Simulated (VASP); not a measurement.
CuAu:

```
Au Cu
1.0
     1.44306    0.83315    4.25617
    -1.44306    0.83315    4.25617
     0.00000   -1.66630    4.25617
Au Cu
1 1
Cartesian
  0.0000 0.0000 0.0000
  0.0000 0.0000 6.3843
```

| Property | Result |
| --- | --- |
| Program | VASP 6.6.1 |
| Task | relaxation of cell and atoms |
| Functional | revPBE |
| Potentials or basis | VASP PAW PBE potentials, release 64 (Au, Cu) |
| Cutoff | 600 eV |
| k mesh | 11 × 11 × 11 |
| Occupations | fermi-dirac, width 0.05 eV |
| Spin | no spin polarisation |

At the start: pressure 2.7 GPa; volume 15.35 Å³/atom.

Question: How do energy, volume and symmetry change on relaxing?

Answer: Over 7 steps the energy falls by 6.4 meV/atom and the volume is 15.64 Å³/atom (+1.9 %); space group R-3m (No. 166, to 0.1 Å) before and after.

Step by step:
```csv
step,energy change (eV),largest force (eV/Å),pressure (GPa),volume (Å³)
1,0.0000,0.0000,2.68,30.70
2,-0.0042,0.0000,-2.13,31.86
3,-0.0067,0.0000,-0.35,31.41
4,-0.0088,0.0000,-0.31,31.38
5,-0.0127,0.0000,-0.09,31.29
6,-0.0127,0.0000,-0.03,31.27
7,-0.0127,0.0000,-0.04,31.28
```

Final structure:
```
Au Cu
1.0
     1.43089    0.82612    4.40973
    -1.43089    0.82612    4.40973
     0.00000   -1.65225    4.40973
Au Cu
1 1
Cartesian
  0.0000 0.0000 0.0000
  0.0000 0.0000 6.6146
```

Caveat: the PAW data sets were made with another functional, which shifts forces and pressure a little.

Time and hardware: the revPBE cell relaxation behind this (2 atoms in its input) took 11 min on one MPI rank of Intel Xeon Platinum 8259CL (Skylake/Cascade Lake). Launch command: `mpirun -np 1 vasp_std > vasp.out`. The host was shared with other jobs, which can slow a run.
